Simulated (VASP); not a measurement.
Set up this calculation in VASP 6.6.1, as the native input.

```
Task                   : relaxation of cell and atoms
Functional             : PBEsol
Potentials or basis    : VASP PAW PBE potentials, release 64 (Ta_pv)
Cutoff                 : 500 eV
k mesh                 : 11 × 11 × 5
Occupations            : methfessel-paxton, width 0.1 eV
Spin                   : no spin polarisation
Dipole correction      : no
Further INCAR settings : ALGO = Normal; EDIFF = 1e-07; IBRION = 2; EDIFFG = -0.01; NSW = 80; ISIF = 3
```

The structure of Ta lies in POSCAR:

```
Ta
1.0
    2.9003720000      0.0000000000      0.0000000000
   -1.4501860000      2.5117960000      0.0000000000
    0.0000000000      0.0000000000      5.1662740000
Ta
2
Direct
    0.6666666667      0.3333333333      0.7500000000
    0.3333333333      0.6666666667      0.2500000000
```

This isn't the form of Ta at room conditions, which is bcc.

One way to write it, as run:

INCAR

```
SYSTEM = Ta
ALGO     = Normal         ! electronic algorithm
EDIFF    = 1E-7           ! SCF threshold, eV
EDIFFG   = -0.01          ! ionic threshold
ENCUT    = 500            ! plane-wave cutoff, eV
GGA      = PS             ! functional
GGA_COMPAT= .False.      
IBRION   = 2              ! ionic algorithm
ISIF     = 3              ! what is computed and relaxed
ISMEAR   = 1              ! smearing method
LASPH    = .True.         ! aspherical terms in the spheres
LCHARG   = .False.        ! write CHGCAR
LREAL    = .False.        ! projectors in reciprocal space
LWAVE    = .False.        ! write WAVECAR
NELM     = 120            ! most SCF steps
NELMIN   = 4            
NSW      = 80             ! ionic steps
PREC     = Accurate       ! precision mode
SIGMA    = 0.1            ! smearing width, eV
```

KPOINTS

```
k-points
0
Gamma
  11 11 5
  0 0 0
```

Potentials or basis: VASP PAW PBE potentials, release 64 (Ta_pv).

Launch:

```sh
$ cat potpaw_PBE.64/Ta_pv/POTCAR > POTCAR
$ mpirun -np 1 vasp_std > vasp.out
```

It gave:

```
Relaxed volume                        : 18.11 Å³/atom
Relaxed cell                          : a = 2.858 Å, b = 2.858 Å, c = 5.121 Å, α = 90.00°, β = 90.00°, γ = 120.00°
Space group after relaxing (to 0.1 Å) : P6_3/mmc (No. 194)
Energy gained by relaxing             : 17.3 meV/atom
Ionic steps                           : 9
Pressure after relaxing               : 0.0 GPa
Band gap on the k mesh                : zero (bands 11 and 12 overlap by 1.61 eV)
```

Caveat: the PAW data sets were made with another functional, which shifts forces and pressure a little; spin-orbit coupling is left out, which moves the levels of the heavy elements.

Wall time 100 s on 1 thread of Intel Xeon 8481C (shared host), peak memory 0.18 GiB.
